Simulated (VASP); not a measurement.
# Ba3Mo (Fm-3m) in VASP: relaxation of cell and atoms with PBE

Aim: the relaxation of cell and atoms of Ba3Mo with PBE.

Program: VASP 6.6.1. These are calculated values, not measurements. Logs are shortened: lines on timing, memory, paths and dates and some standing lists are left out, and cuts for length are marked.

### 1 The cell of the first run

The structure is cubic, space group Fm-3m (No. 225). Conventional cell: a = 7.823 Å, b = 7.823 Å, c = 7.823 Å, α = 90.00°, β = 90.00°, γ = 90.00°. Within 4.5 Å of Ba (site symmetry -43m) lie 10 Ba at 3.39 to 3.91 Å and 4 Mo at 3.39 Å. Ba (site symmetry m-3m) has 8 Ba at 3.39 Å and 6 Mo at 3.91 Å within 4.5 Å. Within 4.5 Å of Mo (site symmetry m-3m) lie 14 Ba at 3.39 to 3.91 Å.

The cell was generated, and may not be a known phase.

### 2 Relaxation of cell and atoms, PBE

File INCAR:

```
  PREC = Accurate
  ENCUT = 500
  EDIFF = 1E-7
  ISMEAR = 0
  SIGMA = 0.1
  LREAL = False
  LASPH = True
  NELM = 120
  ALGO = Normal
  ISIF = 3
  LWAVE = False
  LCHARG = False
  GGA = PE
  IBRION = 2
  NSW = 90
  EDIFFG = -0.04
  GGA_COMPAT = False
  NELMIN = 4
```

File KPOINTS:

```
Automatic mesh
0
Gamma
  4 4 4
```

File POSCAR:

```
Ba3Mo
1.0
    0.0000000000      3.9113570700      3.9113570700
    3.9113570700      0.0000000000      3.9113570700
    3.9113570700      3.9113570700      0.0000000000
Ba Mo
3 1
Direct
    0.2500000000      0.2500000000      0.2500000000
    0.7500000000      0.7500000000      0.7500000000
    0.5000000000      0.5000000000      0.5000000000
    0.0000000000      0.0000000000      0.0000000000
```

Potentials or basis: VASP PAW PBE potentials, release 64 (Ba_sv, Mo_sv).

Run with:

```
> cat potpaw_PBE.64/Ba_sv/POTCAR potpaw_PBE.64/Mo_sv/POTCAR > POTCAR
> mpirun -np 1 vasp_std > vasp.out
```

OUTCAR:

```text
PREC = Accurate
   ENCUT = 500
   EDIFF = 1E-7
   ISMEAR = 0
   LREAL = False
   LASPH = True
   NELM = 120
   ISIF = 3
   GGA = PE
   IBRION = 2
   NSW = 90
   EDIFFG = -0.04
   NELMIN = 4

 ion  position               nearest neighbor table
   1  0.250  0.250  0.250-   4 3.39   4 3.39   4 3.39   3 3.39   4 3.39   3 3.39   3 3.39   3 3.39
                             2 3.91   2 3.91   2 3.91   2 3.91   2 3.91   2 3.91
   2  0.750  0.750  0.750-   3 3.39   3 3.39   3 3.39   3 3.39   4 3.39   4 3.39   4 3.39   4 3.39
                             1 3.91   1 3.91   1 3.91   1 3.91   1 3.91   1 3.91
   3  0.500  0.500  0.500-   1 3.39   1 3.39   1 3.39   1 3.39   2 3.39   2 3.39   2 3.39   2 3.39
                             4 3.91   4 3.91   4 3.91   4 3.91   4 3.91   4 3.91
   4  0.000  0.000  0.000-   2 3.39   2 3.39   2 3.39   1 3.39   2 3.39   1 3.39   1 3.39   1 3.39
                             3 3.91   3 3.91   3 3.91   3 3.91   3 3.91   3 3.91

  LATTYP: Found a face centered cubic cell.
 ALAT       =     7.8227141400

  Lattice vectors:

 A1 = (   0.0000000000,   3.9113570700,   3.9113570700)
 A2 = (   3.9113570700,   0.0000000000,   3.9113570700)
 A3 = (   3.9113570700,   3.9113570700,   0.0000000000)

Analysis of symmetry for initial positions (statically):
=====================================================================
 Subroutine PRICEL returns:
 Original cell was already a primitive cell.

 Routine SETGRP: Setting up the symmetry group for a
 face centered cubic supercell.

 Subroutine GETGRP returns: Found 48 space group operations
 (whereof 48 operations were pure point group operations)
 out of a pool of 48 trial point group operations.

The static configuration has the point symmetry O_h .

Analysis of symmetry for dynamics (positions and initial velocities):
=====================================================================
 Subroutine PRICEL returns:
 Original cell was already a primitive cell.

 Routine SETGRP: Setting up the symmetry group for a
 face centered cubic supercell.

 Subroutine GETGRP returns: Found 48 space group operations
 (whereof 48 operations were pure point group operations)
 out of a pool of 48 trial point group operations.

The dynamic configuration has the point symmetry O_h .

 Subroutine INISYM returns: Found 48 space group operations
 (whereof 48 operations are pure point group operations),
 and found     1 'primitive' translations

----------------------------------------------------------------------------------------

                                     Primitive cell

  volume of cell :     119.6775

  direct lattice vectors                    reciprocal lattice vectors
     0.000000000  3.911357070  3.911357070    -0.127832870  0.127832870  0.127832870
     3.911357070  0.000000000  3.911357070     0.127832870 -0.127832870  0.127832870
     3.911357070  3.911357070  0.000000000     0.127832870  0.127832870 -0.127832870

  length of vectors
     5.531494216  5.531494216  5.531494216     0.221413026  0.221413026  0.221413026

  position of ions in fractional coordinates (direct lattice)
     0.250000000  0.250000000  0.250000000
     0.750000000  0.750000000  0.750000000
     0.500000000  0.500000000  0.500000000
     0.000000000  0.000000000  0.000000000

  ion indices of the primitive-cell ions
   primitive index   ion index
                 1           1
                 2           2
                 3           3
                 4           4

----------------------------------------------------------------------------------------

 KPOINTS: Automatic mesh

Automatic generation of k-mesh.
 Grid dimensions read from file:
 generate k-points for:    4    4    4

 Generating k-lattice:

  Cartesian coordinates                     Fractional coordinates (reciprocal lattice)
    -0.031958218  0.031958218  0.031958218     0.250000000  0.000000000  0.000000000
     0.031958218 -0.031958218  0.031958218     0.000000000  0.250000000  0.000000000
     0.031958218  0.031958218 -0.031958218     0.000000000  0.000000000  0.250000000

  Length of vectors
     0.055353256  0.055353256  0.055353256

  Shift w.r.t. Gamma in fractional coordinates (k-lattice)
     0.000000000  0.000000000  0.000000000

 Subroutine IBZKPT returns following result:
 ===========================================

 Found      8 irreducible k-points:

 Following reciprocal coordinates:
            Coordinates               Weight
  0.000000  0.000000  0.000000      1.000000
  0.250000  0.000000  0.000000      8.000000
  0.500000  0.000000  0.000000      4.000000
  0.250000  0.250000  0.000000      6.000000
  0.500000  0.250000  0.000000     24.000000
 -0.250000  0.250000  0.000000     12.000000
  0.500000  0.500000  0.000000      3.000000
 -0.250000  0.500000  0.250000      6.000000
   k-points           NKPTS =      8   k-points in BZ     NKDIM =      8   number of bands    NBANDS=     26
   number of dos      NEDOS =    301   number of ions     NIONS =      4
   total plane-waves  NPLWV =  64000
   dimension x,y,z NGX =    40 NGY =   40 NGZ =   40
   dimension x,y,z NGXF=    80 NGYF=   80 NGZF=   80
   ions per type =               3   1
   NGX,Y,Z   is equivalent  to a cutoff of  12.02, 12.02, 12.02 a.u.
   NGXF,Y,Z  is equivalent  to a cutoff of  24.04, 24.04, 24.04 a.u.
 SYSTEM =  unknown system
   PREC   = accura    normal or accurate (medium, high low for compatibility)
   ISTART =      0    job   : 0-new  1-cont  2-samecut
   ICHARG =      2    charge: 1-file 2-atom 10-const
   ISPIN  =      1    spin polarized calculation?
   LNONCOLLINEAR =      F non collinear calculations
   LSORBIT =      F    spin-orbit coupling
   LASPH  =      T    aspherical Exc in radial PAW
   ENCUT  =  500.0 eV  36.75 Ry    6.06 a.u.  10.09 10.09 10.09*2*pi/ulx,y,z
   NELM   =    120;   NELMIN=  4; NELMDL= -5     # of ELM steps
   EDIFF  = 0.1E-06   stopping-criterion for ELM
   LREAL  =      F    real-space projection
   EDIFFG = -.4E-01   stopping-criterion for IOM
   NSW    =     90    number of steps for IOM
   IBRION =      2    ionic relax: 0-MD 1-quasi-New 2-CG
   NFREE  =      1    steps in history (QN), initial steepest desc. (CG)
   ISIF   =      3    stress and relaxation
   ISYM   =      2    0-nonsym 1-usesym 2-fastsym
   POTIM  = 0.5000    time-step for ionic-motion
   TEBEG  =    0.0;   TEEND  =   0.0 temperature during run
   PSTRESS=    0.0 pullay stress
   NELECT =      44.0000    total number of electrons
   NUPDOWN=      -1.0000    fix difference up-down
   EMIN   =  10.00;   EMAX   =-10.00  energy-range for DOS
   EFERMI =   0.00;   METHOD = LEGACY
   ISMEAR =     0;   SIGMA  =   0.10  broadening in eV -4-tet -1-fermi 0-gaus
   EFERMI_NEDOS =   21; number of points for ismear=-14 and -15
   IALGO  =     38    algorithm
   IMIX   =      4    mixing-type and parameters
     AMIX     =   0.40;   BMIX     =  1.00
     AMIX_MAG =   1.60;   BMIX_MAG =  1.00
  volume/ion in A,a.u.               =      29.92       201.91
  Fermi-wavevector in a.u.,A,eV,Ry     =   1.172794  2.216259 18.714064  1.375445
  Thomas-Fermi vector in A             =   2.309217
   LORBIT       =      0    0 simple, 1 ext, 2 COOP (PROOUT), +10 PAW based schemes
   GGA     = PE    functional components
   LHFCALC =     F    Hartree Fock is set to
   AEXX    =    0.0000 exact exchange contribution
   IVDW    =     0    specifies the selected vdW correction
   LEPSILON=     F    determine dielectric tensor
   LRPA    =     F    only Hartree local field effects (RPA)
 conjugate gradient relaxation of ions
 non-spin polarized calculation
 Gauss-broadening in eV      SIGMA  =   0.10
  energy-cutoff  :      500.00
  volume of cell :      119.68
 maximum number of plane-waves:      3071
   NGX = 21   NGY = 21   NGZ = 21

--------------------------------------- Ionic step        1  -------------------------------------------

 number of electron      44.0000005 magnetization

 Free energy of the ion-electron system (eV)
  ---------------------------------------------------
  ext. energy  EPLUGINS =         0.00000000
  ---------------------------------------------------
  free energy    TOTEN  =       -11.74522578 eV

  energy without entropy =      -11.70095882  energy(sigma->0) =      -11.72309230

 E-fermi :   4.9112     XC(G=0): -10.1540

 val. band max:        4.8884397864   @ k =  -0.2500   0.2500   0.0000
 cond. band min:       4.9420227763   @ k =   0.2500   0.0000   0.0000
 fundamental gap:      0.0535829899
 Fermi energy:         4.9112436275

 k-point     1 :       0.0000    0.0000    0.0000
  band No.  band energies     occupation
      1     -55.0173      2.00000
      2     -29.1285      2.00000
      3     -29.1285      2.00000
      4     -29.1285      2.00000
      5     -23.5245      2.00000
      6     -22.5784      2.00000
[... 18 lines left out ...]
     25       5.6771      0.00000
     26       7.3428      0.00000
[... 261 lines left out ...]
 POSITION                                       TOTAL-FORCE (eV/Angst)
 -----------------------------------------------------------------------------------
      2.07695      2.07695      2.07695         0.000000      0.000000      0.000000
      6.23086      6.23086      6.23086        -0.000000      0.000000      0.000000
      4.15391      4.15391      4.15391        -0.000000     -0.000000     -0.000000
      8.30782      4.15391      4.15391        -0.000000     -0.000000     -0.000000
 -----------------------------------------------------------------------------------
    total drift:                               -0.000000      0.000000      0.000000

  FREE ENERGIE OF THE ION-ELECTRON SYSTEM (eV)
  ---------------------------------------------------
  free  energy   TOTEN  =       -12.3101169170 eV

  energy  without entropy=      -12.2353011510  energy(sigma->0) =      -12.27270903

--------------------------------------- Ionic step        3  -------------------------------------------

 number of electron      43.9999996 magnetization

 Free energy of the ion-electron system (eV)
  ---------------------------------------------------
  ext. energy  EPLUGINS =         0.00000000
  ---------------------------------------------------
  free energy    TOTEN  =       -12.33902285 eV

  energy without entropy =      -12.25819064  energy(sigma->0) =      -12.29860674

 E-fermi :   3.5141     XC(G=0):  -9.1461

 val. band max:        3.5060885525   @ k =  -0.2500   0.2500   0.0000
 cond. band min:       3.5308150354   @ k =   0.5000   0.0000   0.0000
 fundamental gap:      0.0247264829
 Fermi energy:         3.5140659063

 k-point     1 :       0.0000    0.0000    0.0000
  band No.  band energies     occupation
      1     -56.7079      2.00000
      2     -30.7853      2.00000
      3     -30.7853      2.00000
      4     -30.7853      2.00000
      5     -25.0389      2.00000
      6     -24.3342      2.00000
[... 18 lines left out ...]
     25       4.0750      0.00000
     26       5.4320      0.00000
[... 223 lines left out ...]
 POSITION                                       TOTAL-FORCE (eV/Angst)
 -----------------------------------------------------------------------------------
      2.11586      2.11586      2.11586         0.000000      0.000000      0.000000
      6.34758      6.34758      6.34758        -0.000000     -0.000000     -0.000000
      4.23172      4.23172      4.23172        -0.000000      0.000000      0.000000
      0.00000      0.00000      0.00000        -0.000000      0.000000      0.000000
 -----------------------------------------------------------------------------------
    total drift:                               -0.000000      0.000000      0.000000

  FREE ENERGIE OF THE ION-ELECTRON SYSTEM (eV)
  ---------------------------------------------------
  free  energy   TOTEN  =       -12.3390228461 eV

  energy  without entropy=      -12.2581906389  energy(sigma->0) =      -12.29860674

 reached required accuracy - stopping structural energy minimisation
```

It took 86 s on 1 thread of Intel Xeon 8481C, shared host; peak memory 0.25 GiB.

What came out:

| Item | Value |
| --- | --- |
| Free energy | -12.3390 eV |
| Relaxed volume | 37.89 Å³/atom |
| Relaxed cell | a = 5.985 Å, b = 5.985 Å, c = 5.985 Å, α = 60.00°, β = 60.00°, γ = 60.00° |
| Space group after relaxing (to 0.1 Å) | Fm-3m (No. 225) |
| Energy gained by relaxing | 148.4 meV/atom |
| Ionic steps | 3 |
| Pressure after relaxing | 0.0 GPa |
| Band gap on the k mesh | zero (bands 22 and 23 overlap by 0.29 eV) |

Step by step:
| step | energy change (eV) | largest force (eV/Å) | pressure (GPa) | volume (Å³) |
| --- | --- | --- | --- | --- |
| 1 | 0.0000 | 0.0000 | 6.88 | 119.68 |
| 2 | -0.5649 | 0.0000 | 1.22 | 143.35 |
| 3 | -0.5938 | 0.0000 | -0.05 | 151.56 |

Final structure:
```xyz
4
Lattice="0.0000 4.2317 4.2317 4.2317 0.0000 4.2317 4.2317 4.2317 0.0000" Properties=species:S:1:pos:R:3 pbc="T T T"
Ba    2.1159    2.1159    2.1159
Ba    6.3476    6.3476    6.3476
Ba    4.2317    4.2317    4.2317
Mo    0.0000    0.0000    0.0000
```

Levels at points of the mesh, in eV from the Fermi level:
| k point | band 20 | band 21 | band 22 | band 23 | band 24 | band 25 |
| --- | --- | --- | --- | --- | --- | --- |
| (0.00, 0.00, 0.00) | 0.14 | 0.14 | 0.14 | 0.56 | 0.56 | 0.56 |
| (0.50, 0.00, 0.00) | -0.14 | -0.14 | -0.05 | -0.05 | 0.02 | 0.02 |
| (0.50, 0.50, 0.00) | -0.39 | -0.27 | -0.15 | -0.15 | 0.98 | 1.56 |

Caveat: the volume moved by over 15 % at a fixed basis, so the end points are rough; spin-orbit coupling is left out, which moves the levels of the heavy elements.

The gap in the log of VASP goes by the Fermi energy; the results here count the filled bands.